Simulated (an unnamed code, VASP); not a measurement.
Two plane-wave programs on SiGeW3

```
CELL_PARAMETERS angstrom
4.20413 0.00000 0.00000
0.00000 4.20413 0.00000
0.00000 0.00000 5.78197
ATOMIC_POSITIONS crystal
Si 0.50000 0.50000 0.00000
Ge 0.00000 0.00000 0.50000
W 0.00000 0.00000 0.80814
W 0.00000 0.00000 0.19186
W 0.50000 0.50000 0.50000
```

Alike in both runs: task relaxation of cell and atoms; functional PBE; k mesh 4 × 4 × 4; occupations gaussian, width 0.1 eV; no spin polarisation.

|  | VASP | unnamed code |
| --- | --- | --- |
| version | VASP 6.6.1 | unnamed code |
| potentials or method | VASP PAW PBE potentials, release 64 (Si, Ge_d, W_sv) | scalar-relativistic, plane waves, PAW |
| plane-wave cutoff (eV) | 620 | 420 |
| valence electrons in the cell | 60 | 60 |

```csv
,VASP,unnamed code,unnamed code less VASP
"gap on the k mesh at the Fermi level, each at its own relaxed structure (eV)",none,none,-
relaxed volume (Å³/atom),17.23,17.19,-0.041
relaxed length of the cell vector where the two differ most in proportion (Å),3.367,3.362,-0.0050
```

A gap of «none» marks a metal or a gap that the smearing closes.

The k mesh is coarse, so the values compare programs but aren't converged. Spin-orbit coupling is off throughout. Noted on VASP's run: the volume moved by over 15 %.

Cost of the runs:

- unnamed code: 48 s of wall time on 1 thread of an Arm Neoverse V2, started by `dft run input.yaml --threads 1 --pin off --max-ram 2560MiB --backend cpu --events-out ev --progress --plain --runs-dir out`.

Each run was timed once on a host shared with other jobs, which can slow it. The unnamed code's time covers its whole relaxation, of 15 steps. The unnamed code was a development build. These times show the scale of the cost.
